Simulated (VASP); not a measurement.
# Al3O2 (P-3m1) in VASP: further runs

Runs on Al3O2. Level: PBE. Tasks: relaxation of cell and atoms.

All numbers are computed with VASP 6.6.1; they aren't measurements. Logs are shortened: lines on timing, memory, paths and dates and some standing lists are left out, and cuts for length are marked.

**1. The cell of the first run**

Symmetry: P-3m1, No. 164, trigonal system. Conventional cell: a = 3.995 Å, b = 3.995 Å, c = 6.269 Å, α = 90.00°, β = 90.00°, γ = 120.00°. Within 3.3 Å of Al (site symmetry 3m) lie 4 O at 2.40 to 2.49 Å and 6 Al at 2.94 to 3.20 Å. Al (site symmetry -3m) has 6 O at 2.78 Å and 6 Al at 3.20 Å within 3.7 Å. O (site symmetry 3m) has 7 Al at 2.40 to 2.78 Å within 3.2 Å.

The cell was generated, and may not be a known phase.

**2. Relaxation of cell and atoms, PBE**

The input, INCAR:

```
ALGO = Normal ; EDIFF = 1E-6
EDIFFG = -0.04 ; ENCUT = 600
GGA = PE ; IBRION = 2
ISIF = 3 ; ISMEAR = 0
LASPH = T ; LCHARG = F
LREAL = F ; LWAVE = F
NELM = 80 ; NSW = 90
PREC = Accurate ; SIGMA = 0.1
```

The input, KPOINTS:

```
k-points
0
Gamma
  6 6 4
```

The input, POSCAR:

```
Al3O2
1.0
    3.9950322900      0.0000000000      0.0000000000
   -1.9975161500      3.4597994500      0.0000000000
    0.0000000000      0.0000000000      6.2689452200
Al O
3 2
Direct
    0.3333333300      0.6666666700      0.1454421400
    0.0000000000      0.0000000000      0.5000000000
    0.6666666700      0.3333333300      0.8545578600
    0.6666666700      0.3333333300      0.2518665800
    0.3333333300      0.6666666700      0.7481334200
```

Potentials or basis: VASP PAW PBE potentials, release 64 (Al, O).

On the command line:

```sh
cat potpaw_PBE.64/Al/POTCAR potpaw_PBE.64/O/POTCAR > POTCAR
mpirun -np 1 vasp_std > vasp.out
```

OUTCAR:

```text
EDIFF = 1E-6
   EDIFFG = -0.04
   ENCUT = 600
   GGA = PE
   IBRION = 2
   ISIF = 3
   ISMEAR = 0
   LASPH = T
   LREAL = F
   NELM = 80
   NSW = 90
   PREC = Accurate

 ion  position               nearest neighbor table
   1  0.333  0.667  0.145-   4 2.40   4 2.40   4 2.40   5 2.49   3 2.94   3 2.94   3 2.94   2 3.20
                             2 3.20   2 3.20
   2  0.000  0.000  0.500-   1 3.20   3 3.20   3 3.20   1 3.20   3 3.20   1 3.20
   3  0.667  0.333  0.855-   5 2.40   5 2.40   5 2.40   4 2.49   1 2.94   1 2.94   1 2.94   2 3.20
                             2 3.20   2 3.20
   4  0.667  0.333  0.252-   1 2.40   1 2.40   1 2.40   3 2.49
   5  0.333  0.667  0.748-   3 2.40   3 2.40   3 2.40   1 2.49

  LATTYP: Found a hexagonal cell.
 ALAT       =     3.9950322900
 C/A-ratio  =     1.5691851192

  Lattice vectors:

 A1 = (   3.9950322900,   0.0000000000,   0.0000000000)
 A2 = (  -1.9975161500,   3.4597994500,   0.0000000000)
 A3 = (   0.0000000000,   0.0000000000,   6.2689452200)

Analysis of symmetry for initial positions (statically):
=====================================================================
 Subroutine PRICEL returns:
 Original cell was already a primitive cell.

 Routine SETGRP: Setting up the symmetry group for a
 hexagonal supercell.

 Subroutine GETGRP returns: Found 12 space group operations
 (whereof 12 operations were pure point group operations)
 out of a pool of 24 trial point group operations.

The static configuration has the point symmetry D_3d.

Analysis of symmetry for dynamics (positions and initial velocities):
=====================================================================
 Subroutine PRICEL returns:
 Original cell was already a primitive cell.

 Routine SETGRP: Setting up the symmetry group for a
 hexagonal supercell.

 Subroutine GETGRP returns: Found 12 space group operations
 (whereof 12 operations were pure point group operations)
 out of a pool of 24 trial point group operations.

The dynamic configuration has the point symmetry D_3d.

 Subroutine INISYM returns: Found 12 space group operations
 (whereof 12 operations are pure point group operations),
 and found     1 'primitive' translations

----------------------------------------------------------------------------------------

                                     Primitive cell

  volume of cell :      86.6494

  direct lattice vectors                    reciprocal lattice vectors
     3.995032290  0.000000000  0.000000000     0.250310868  0.144517047  0.000000000
    -1.997516150  3.459799450  0.000000000     0.000000000  0.289034094  0.000000000
     0.000000000  0.000000000  6.268945220     0.000000000  0.000000000  0.159516468

  length of vectors
     3.995032290  3.995032291  6.268945220     0.289034094  0.289034094  0.159516468

  position of ions in fractional coordinates (direct lattice)
     0.333333330  0.666666670  0.145442140
     0.000000000  0.000000000  0.500000000
     0.666666670  0.333333330  0.854557860
     0.666666670  0.333333330  0.251866580
     0.333333330  0.666666670  0.748133420

  ion indices of the primitive-cell ions
   primitive index   ion index
                 1           1
                 2           2
                 3           3
                 4           4
                 5           5

----------------------------------------------------------------------------------------

 KPOINTS: k-points

Automatic generation of k-mesh.
 Grid dimensions read from file:
 generate k-points for:    6    6    4

 Generating k-lattice:

  Cartesian coordinates                     Fractional coordinates (reciprocal lattice)
     0.041718478  0.024086175  0.000000000     0.166666667 -0.000000000  0.000000000
     0.000000000  0.048172349  0.000000000     0.000000000  0.166666667  0.000000000
     0.000000000  0.000000000  0.039879117     0.000000000  0.000000000  0.250000000

  Length of vectors
     0.048172349  0.048172349  0.039879117

  Shift w.r.t. Gamma in fractional coordinates (k-lattice)
     0.000000000  0.000000000  0.000000000

 Subroutine IBZKPT returns following result:
 ===========================================

 Found     24 irreducible k-points:

 Following reciprocal coordinates:
            Coordinates               Weight
  0.000000  0.000000  0.000000      1.000000
  0.166667  0.000000  0.000000      6.000000
  0.333333  0.000000  0.000000      6.000000
  0.500000  0.000000  0.000000      3.000000
  0.166667  0.166667  0.000000      6.000000
  0.333333  0.166667  0.000000     12.000000
[... 16 lines left out ...]
  0.333333  0.166667  0.500000     12.000000
  0.333333  0.333333  0.500000      2.000000
   k-points           NKPTS =     24   k-points in BZ     NKDIM =     24   number of bands    NBANDS=     14
   number of dos      NEDOS =    301   number of ions     NIONS =      5
   total plane-waves  NPLWV =  51200
   dimension x,y,z NGX =    32 NGY =   32 NGZ =   50
   dimension x,y,z NGXF=    64 NGYF=   64 NGZF=  100
   ions per type =               3   2
   NGX,Y,Z   is equivalent  to a cutoff of  13.32, 13.32, 13.26 a.u.
   NGXF,Y,Z  is equivalent  to a cutoff of  26.63, 26.63, 26.52 a.u.
 SYSTEM =  unknown system
   PREC   = accura    normal or accurate (medium, high low for compatibility)
   ISTART =      0    job   : 0-new  1-cont  2-samecut
   ICHARG =      2    charge: 1-file 2-atom 10-const
   ISPIN  =      1    spin polarized calculation?
   LNONCOLLINEAR =      F non collinear calculations
   LSORBIT =      F    spin-orbit coupling
   LASPH  =      T    aspherical Exc in radial PAW
   ENCUT  =  600.0 eV  44.10 Ry    6.64 a.u.   7.98  7.98 12.52*2*pi/ulx,y,z
   NELM   =     80;   NELMIN=  2; NELMDL= -5     # of ELM steps
   EDIFF  = 0.1E-05   stopping-criterion for ELM
   LREAL  =      F    real-space projection
   EDIFFG = -.4E-01   stopping-criterion for IOM
   NSW    =     90    number of steps for IOM
   IBRION =      2    ionic relax: 0-MD 1-quasi-New 2-CG
   NFREE  =      1    steps in history (QN), initial steepest desc. (CG)
   ISIF   =      3    stress and relaxation
   ISYM   =      2    0-nonsym 1-usesym 2-fastsym
   POTIM  = 0.5000    time-step for ionic-motion
   TEBEG  =    0.0;   TEEND  =   0.0 temperature during run
   PSTRESS=    0.0 pullay stress
   NELECT =      21.0000    total number of electrons
   NUPDOWN=      -1.0000    fix difference up-down
   EMIN   =  10.00;   EMAX   =-10.00  energy-range for DOS
   EFERMI =   0.00;   METHOD = LEGACY
   ISMEAR =     0;   SIGMA  =   0.10  broadening in eV -4-tet -1-fermi 0-gaus
   EFERMI_NEDOS =   21; number of points for ismear=-14 and -15
   IALGO  =     38    algorithm
   IMIX   =      4    mixing-type and parameters
     AMIX     =   0.40;   BMIX     =  1.00
     AMIX_MAG =   1.60;   BMIX_MAG =  1.00
  volume/ion in A,a.u.               =      17.33       116.95
  Fermi-wavevector in a.u.,A,eV,Ry     =   1.020687  1.928819 14.174584  1.041803
  Thomas-Fermi vector in A             =   2.154271
   LORBIT       =      0    0 simple, 1 ext, 2 COOP (PROOUT), +10 PAW based schemes
   GGA     = PE    functional components
   LHFCALC =     F    Hartree Fock is set to
   AEXX    =    0.0000 exact exchange contribution
   IVDW    =     0    specifies the selected vdW correction
   LEPSILON=     F    determine dielectric tensor
   LRPA    =     F    only Hartree local field effects (RPA)
 conjugate gradient relaxation of ions
 non-spin polarized calculation
 Gauss-broadening in eV      SIGMA  =   0.10
  energy-cutoff  :      600.00
  volume of cell :       86.65
 maximum number of plane-waves:      2916
   NGX = 15   NGY = 15   NGZ = 25

--------------------------------------- Ionic step        1  -------------------------------------------

 number of electron      20.9999998 magnetization

 Free energy of the ion-electron system (eV)
  ---------------------------------------------------
  ext. energy  EPLUGINS =         0.00000000
  ---------------------------------------------------
  free energy    TOTEN  =       -22.29788442 eV

  energy without entropy =      -22.28383191  energy(sigma->0) =      -22.29085816

 E-fermi :   4.9715     XC(G=0):  -9.3060

 val. band max:        4.9150326356   @ k =   0.1667   0.0000   0.0000
 cond. band min:       4.9939649733   @ k =   0.0000   0.1667   0.2500
 fundamental gap:      0.0789323377
 Fermi energy:         4.9714566220

 k-point     1 :       0.0000    0.0000    0.0000
  band No.  band energies     occupation
      1     -13.7600      2.00000
      2     -13.5050      2.00000
      3      -2.2336      2.00000
      4      -1.0127      2.00000
      5       0.5738      2.00000
      6       0.5738      2.00000
      7       0.8916      2.00000
      8       0.8916      2.00000
      9       1.2234      2.00000
     10       2.2295      2.00000
     11       5.2078      0.00083
     12       7.7647      0.00000
     13       7.7647      0.00000
     14       8.4474      0.00000
[... 499 lines left out ...]
  FREE ENERGIE OF THE ION-ELECTRON SYSTEM (eV)
  ---------------------------------------------------
  free  energy   TOTEN  =       -23.4817718243 eV

  energy  without entropy=      -23.4727190334  energy(sigma->0) =      -23.47724543

 E-fermi :  10.0310     XC(G=0): -11.2677

 val. band max:       10.0247331025   @ k =   0.3333   0.3333   0.5000
 cond. band min:      10.0541952127   @ k =   0.3333   0.0000   0.5000
 fundamental gap:      0.0294621102
 Fermi energy:        10.0310331935

 k-point     1 :       0.0000    0.0000    0.0000
  band No.  band energies     occupation
      1     -12.9807      2.00000
      2     -12.1659      2.00000
      3      -1.2644      2.00000
      4       1.9152      2.00000
      5       2.4858      2.00000
      6       4.1303      2.00000
      7       4.1303      2.00000
      8       4.4221      2.00000
      9       4.4221      2.00000
     10       7.4940      2.00000
     11      10.9537      0.00000
     12      15.2677      0.00000
     13      17.1251      0.00000
     14      21.3284      0.00000
[... 377 lines left out ...]
      1     -11.1307      2.00000
      2     -11.1307      2.00000
      3       0.6242      2.00000
      4       1.1921      2.00000
      5       1.1921      2.00000
      6       1.4279      2.00000
      7       4.2592      2.00000
      8       4.2592      2.00000
      9       7.4399      2.00000
     10       7.4399      2.00000
     11       8.2249      2.00000
     12      10.0247      1.07099
     13      12.6427      0.00000
     14      12.6427      0.00000

[... ionic steps 4 to 29 ...]

--------------------------------------- Ionic step       30  -------------------------------------------

 number of electron      21.0000009 magnetization

------------------------ aborting loop because EDIFF is reached ----------------------------------------
[... 73 lines left out ...]
--------------------------------------- Ionic step       32  -------------------------------------------

 number of electron      21.0000004 magnetization

 Free energy of the ion-electron system (eV)
  ---------------------------------------------------
  ext. energy  EPLUGINS =         0.00000000
  ---------------------------------------------------
  free energy    TOTEN  =       -30.01305609 eV

  energy without entropy =      -30.00816707  energy(sigma->0) =      -30.01061158

 E-fermi :   7.5342     XC(G=0): -10.2918

 val. band max:        6.9504477871   @ k =   0.5000   0.0000   0.5000
 cond. band min:       7.5560529018   @ k =   0.3333   0.0000   0.5000
 fundamental gap:      0.6056051147
 Fermi energy:         7.5341711921

 k-point     1 :       0.0000    0.0000    0.0000
  band No.  band energies     occupation
      1     -13.8913      2.00000
      2     -13.5990      2.00000
      3      -2.5471      2.00000
      4      -0.0008      2.00000
      5       1.2606      2.00000
      6       2.3764      2.00000
      7       2.3764      2.00000
      8       2.4819      2.00000
      9       2.4819      2.00000
     10       4.9638      2.00000
     11       7.6752      0.04606
     12      11.4035      0.00000
     13      13.1155      0.00000
     14      17.1779      0.00000
[... 421 lines left out ...]
  FREE ENERGIE OF THE ION-ELECTRON SYSTEM (eV)
  ---------------------------------------------------
  free  energy   TOTEN  =       -30.0130560885 eV

  energy  without entropy=      -30.0081670655  energy(sigma->0) =      -30.01061158

 reached required accuracy - stopping structural energy minimisation
```

Wall time 13 min (1 thread of Intel Xeon 8259CL, shared host); peak memory 0.24 GiB.

What came out:

- Free energy: -30.0131 eV
- Relaxed volume: 12.63 Å³/atom
- Relaxed cell: a = 2.938 Å, b = 2.938 Å, c = 8.446 Å, α = 90.00°, β = 90.00°, γ = 120.00°
- Space group after relaxing (to 0.1 Å): P-3m1 (No. 164)
- Energy gained by relaxing: 1543.0 meV/atom
- Ionic steps: 32
- Pressure after relaxing: 0.3 GPa
- Largest force after relaxing: 0.027 eV/Å
- Band gap on the k mesh: zero (an odd number of electrons rules out a gap without spin polarisation)

Forces in eV/Å, atoms in the order of the input:
```
Al   0.000  0.000 -0.026
Al   0.000  0.000  0.000
Al   0.000  0.000  0.026
O    0.000  0.000  0.027
O    0.000  0.000 -0.027
```

Step by step:
```csv
step,energy change (eV),largest force (eV/Å),pressure (GPa),volume (Å³)
1,0.0000,1.0243,-11.74,86.65
2,-1.0364,1.1317,-3.63,71.66
3,-1.1839,1.3318,3.05,65.93
4,-1.8255,1.8791,5.03,64.43
5,-4.0626,3.4166,20.28,58.82
6,-1.9347,3.4466,78.22,44.14
7,-5.8098,4.2359,26.23,55.85
8,-6.2844,1.0475,44.50,50.23
9,-6.5231,1.9853,39.55,51.61
10,-6.4719,1.6245,41.17,51.14
11,-6.5784,1.0060,38.41,51.36
12,-6.6386,0.2681,34.01,51.72
13,-6.7498,0.2701,31.67,52.20
14,-7.0390,0.2719,25.17,53.66
15,-7.4340,0.2465,14.05,56.65
16,-7.6097,0.1095,-2.04,62.92
17,-7.6328,0.1499,1.27,61.35
18,-7.6329,0.1546,1.72,61.15
19,-7.6418,0.1535,1.50,61.27
20,-7.6621,0.1490,1.05,61.64
21,-7.6763,0.2973,0.31,62.37
22,-7.6765,0.2788,0.36,62.31
23,-7.6801,0.2246,0.00,62.45
24,-7.6874,0.2907,-1.00,62.88
25,-7.6867,0.5135,-2.84,63.75
26,-7.6896,0.3941,-1.85,63.28
27,-7.6917,0.3767,-1.77,63.27
28,-7.6974,0.3292,-1.49,63.24
29,-7.7064,0.2355,-0.92,63.17
30,-7.7146,0.0614,0.37,63.02
31,-7.7147,0.0339,0.54,63.00
32,-7.7152,0.0268,0.33,63.14
```

Final structure:
```yaml
crystal:
  lattice:
    - [2.93806, 0.00000, 0.00000]
    - [-1.46903, 2.54443, 0.00000]
    - [0.00000, 0.00000, 8.44598]
  atoms:
    - { symbol: Al, position: [0.33333, 0.66667, 0.22672] }
    - { symbol: Al, position: [0.00000, 0.00000, 0.50000] }
    - { symbol: Al, position: [0.66667, 0.33333, 0.77328] }
    - { symbol: O, position: [0.66667, 0.33333, 0.14626] }
    - { symbol: O, position: [0.33333, 0.66667, 0.85374] }
```

Caveat: the volume moved by over 15 % at a fixed basis, so the end points are rough; an odd number of electrons without spin polarisation forces a metal; a magnetic or distorted state may lie lower.

(Part 1 of 2 ends here.)

The gap in the log of VASP goes by the Fermi energy; the results here count the filled bands.